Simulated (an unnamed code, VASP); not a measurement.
MgB2 in VASP and in the unnamed code

File INCAR:

```
SYSTEM = MgB2
ALGO     = Normal         ! electronic algorithm
EDIFF    = 1E-6           ! SCF threshold, eV
ENCUT    = 520            ! plane-wave cutoff, eV
ISIF     = 2              ! what is computed and relaxed
ISMEAR   = -1             ! smearing method
LASPH    = .TRUE.         ! aspherical terms in the spheres
LCHARG   = .TRUE.         ! write CHGCAR
LELF     = .TRUE.         ! ELF
LREAL    = .FALSE.        ! projectors in reciprocal space
LVHAR    = .TRUE.       
LWAVE    = .FALSE.        ! write WAVECAR
NBANDS   = 11             ! bands
NELM     = 100            ! most SCF steps
PREC     = Accurate       ! precision mode
SIGMA    = 0.05           ! smearing width, eV
```

File KPOINTS:

```
k-points
0
G
  15 15 12
  0 0 0
```

Contents of POSCAR:

```
MgB2
1.0
    3.0850007055     -0.0308500071     -0.0308500071
   -1.5692172426      2.6871139852     -0.0112918863
   -0.0352300000     -0.0352300000      3.5230000000
Mg B
1 2
Direct
    0.0000000000      0.0000000000      0.0000000000
    0.3333333333      0.6666666667      0.5000000000
    0.6666666667      0.3333333333      0.5000000000
```

Input for the unnamed code:

```yaml
crystal:
  lattice:
    - [3.0850007055, -0.0308500071, -0.0308500071]
    - [-1.5692172426, 2.6871139852, -0.0112918863]
    - [-0.03523, -0.03523, 3.523]
  atoms:
    - { symbol: Mg, position: [0.0, 0.0, 0.0] }
    - { symbol: B, position: [0.3333333333, 0.6666666667, 0.5] }
    - { symbol: B, position: [0.6666666667, 0.3333333333, 0.5] }
kpoints:
  mp_grid: { grid: [15, 15, 12] }
  band_path:
    path:
      - [0.0, 0.0, 0.0]
      - [0.0, 0.0, 0.5]
      - [-0.5, 0.5, 0.0]
      - [0.0, 0.0, 0.0]
      - [0.0, -0.5, 0.0]
      - [-0.5, 0.0, 0.5]
      - [0.0, 0.0, 0.0]
      - [-0.5, 0.0, 0.0]
      - [0.0, -0.5, 0.5]
    npoints: 5
scf:
  occupations: { method: fermi_dirac, width: 0.05 }
hamiltonian:
  xc: lda
  pseudopotentials: { kind: all_electron, lapw: { basis_error: 0.0005 } }
output:
  forces: true
  stress: true
  eigenvalues: true
```

Change from the starting cell: equal xy, yz and zx shear strains of -2 %.

Alike in both runs: task single point; functional LDA; k mesh 15 × 15 × 12; occupations fermi-dirac, width 0.05 eV; no spin polarisation.

|  | VASP | unnamed code |
| --- | --- | --- |
| version | VASP 6.6.1 | unnamed code |
| potentials or method | VASP PAW LDA potentials, release 64 (Mg, B), cutoff 520 eV | all-electron LAPW, scalar-relativistic |

```tsv
	VASP	unnamed code	unnamed code less VASP
pressure (GPa)	-8.0	-7.5	+0.58
traceless stress, the component that is largest in VASP (GPa)	3.68	3.67	-0.003
rms of the force components (eV/Å)	0.022	0.022	-0.0004
```

LDA's correlation is that of Perdew and Zunger in VASP and of Perdew and Wang (1992) in the unnamed code. Atom by atom the forces differ by 0.000 eV/Å (rms over components). The unnamed code ran all-electron here, and VASP with PAW potentials.

How long it took:

- unnamed code: 205 s of wall time on 1 thread of an Arm Neoverse V1, started by `dft run input.yaml --threads 1 --pin off --max-ram 4096MiB --backend cpu --events-out ev --progress --plain --runs-dir out`.

Each run was timed once on a host shared with other jobs, which can slow it. A run may also have computed things that aren't shown. The unnamed code was a development build.
